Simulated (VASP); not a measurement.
Wanted: the native input for a VASP 6.6.1 run.

```yaml
Task: relaxation of cell and atoms
Functional: PBE
Potentials_or_basis: VASP PAW PBE potentials, release 64 (Mo_sv, W_sv)
Cutoff: 500 eV
k_mesh: 4 × 4 × 3
Occupations: gaussian, width 0.2 eV
Spin: no spin polarisation
Dipole_correction: no
Further_INCAR_settings: ALGO = Normal; EDIFF = 1e-07; IBRION = 2; EDIFFG = -0.08; NSW = 36; ISIF = 3
```

The structure of Mo2W3 lies in POSCAR:

```
Mo2W3
1.0
    4.2707577500      0.0000000000      0.0000000000
   -2.1353788800      3.6985847100      0.0000000000
    0.0000000000      0.0000000000      5.2443357600
Mo W
2 3
Direct
    0.6666666700      0.3333333300      0.5000000000
    0.3333333300      0.6666666700      0.0000000000
    0.0000000000      0.0000000000      0.7454000100
    0.0000000000      0.0000000000      0.2545999900
    0.6666666700      0.3333333300      0.0000000000
```

The cell was generated, and may not be a known phase.

One way to write it, as run:

INCAR

```
PREC     = Accurate       # precision mode
ENCUT    = 500            # plane-wave cutoff, eV
EDIFF    = 1E-7           # SCF threshold, eV
ISMEAR   = 0              # smearing method
SIGMA    = 0.2            # smearing width, eV
LREAL    = F              # projectors in reciprocal space
LASPH    = T              # aspherical terms in the spheres
NELM     = 120            # most SCF steps
ALGO     = Normal         # electronic algorithm
ISIF     = 3              # what is computed and relaxed
LWAVE    = F              # write WAVECAR
LCHARG   = F              # write CHGCAR
GGA      = PE             # functional
IBRION   = 2              # ionic algorithm
NSW      = 36             # ionic steps
EDIFFG   = -0.08          # ionic threshold
GGA_COMPAT= F            
NELMIN   = 4
```

KPOINTS

```
regular mesh
0
Gamma
  4 4 3
```

Potentials or basis: VASP PAW PBE potentials, release 64 (Mo_sv, W_sv).

Run with:

```sh
$ cat potpaw_PBE.64/Mo_sv/POTCAR potpaw_PBE.64/W_sv/POTCAR > POTCAR
$ mpirun -np 1 vasp_std > vasp.out
```

Results of the run:

- Relaxed volume: 18.09 Å³/atom
- Relaxed cell: a = 4.510 Å, b = 4.510 Å, c = 5.134 Å, α = 90.00°, β = 90.00°, γ = 120.00°
- Space group after relaxing (to 0.1 Å): P-6m2 (No. 187)
- Energy gained by relaxing: 154.1 meV/atom
- Ionic steps: 8
- Pressure after relaxing: 0.1 GPa
- Largest force after relaxing: 0.006 eV/Å
- Band gap on the k mesh: zero (bands 35 and 36 overlap by 0.36 eV)

Caveat: the k points lie up to 0.41 Å⁻¹ apart in the final cell; spin-orbit coupling is left out, which moves the levels of the heavy elements.

Run time: 4.6 min on 1 thread of Intel(R) Xeon(R) Processor (Emerald Rapids) (shared host), peak memory 0.21 GiB.
